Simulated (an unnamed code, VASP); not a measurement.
**Br: VASP beside the unnamed code**

INCAR

```
SYSTEM = Br
PREC = Accurate
ENCUT = 520
EDIFF = 1E-6
ISMEAR = -1
SIGMA = 0.05
LREAL = .FALSE.
LASPH = .TRUE.
NELM = 80
ALGO = Normal
ISIF = 2
LWAVE = .FALSE.
LCHARG = .FALSE.
GGA = PS
NBANDS = 22
```

File KPOINTS:

```
Automatic mesh
0
G
  8 8 4
  0 0 0
```

File POSCAR:

```
Br
1.0
    3.7347368631     -2.0809642945      0.0000000000
    3.7347368631      2.0809642945      0.0000000000
    0.0000000000      0.0000000000      8.9034039594
Br
4
Direct
    0.8475370174      0.1524629826      0.1200462650
    0.6524629826      0.3475370174      0.6200462650
    0.1524629826      0.8475370174      0.8799537350
    0.3475370174      0.6524629826      0.3799537350
```

Input for the unnamed code:

```yaml
crystal:
  lattice:
    - [3.7347368631, -2.0809642945, 0.0]
    - [3.7347368631, 2.0809642945, 0.0]
    - [0.0, 0.0, 8.9034039594]
  atoms:
    - { symbol: Br, position: [0.8475370174, 0.1524629826, 0.120046265] }
    - { symbol: Br, position: [0.6524629826, 0.3475370174, 0.620046265] }
    - { symbol: Br, position: [0.1524629826, 0.8475370174, 0.879953735] }
    - { symbol: Br, position: [0.3475370174, 0.6524629826, 0.379953735] }
hamiltonian:
  xc: pbesol
  pseudopotentials:
    kind: paw
    paw:
      Br: "pseudopotentials/Br.paw"
basis:
  ecutwfc: 420
  fft_grid_basis: typed
kpoints:
  mp_grid: { grid: [8, 8, 4], shift: [0, 0, 0] }
magnetization:
  spin_polarized: false
scf:
  occupations: { method: fermi_dirac, width: 0.05 }
output:
  stress: true
```

Alike in both runs: task single point; functional PBEsol; k mesh 8 × 8 × 4; occupations fermi-dirac, width 0.05 eV; no spin polarisation.

|  | VASP | unnamed code |
| --- | --- | --- |
| version | VASP 6.6.1 | unnamed code |
| potentials or method | VASP PAW PBE potentials, release 64 (Br) | plane waves (420 eV) with PAW, scalar-relativistic |
| plane-wave cutoff (eV) | 520 | 420 |
| valence electrons in the cell | 28 | 28 |

|  | VASP | unnamed code | unnamed code less VASP |
| --- | --- | --- | --- |
| pressure (GPa) | -2.9 | -2.9 | -0.02 |
| traceless stress, the component that is largest in VASP (GPa) | -2.76 | -2.79 | -0.031 |

VASP's potentials were made for PBE, not for PBEsol, and the unnamed code warns of the same on its side.
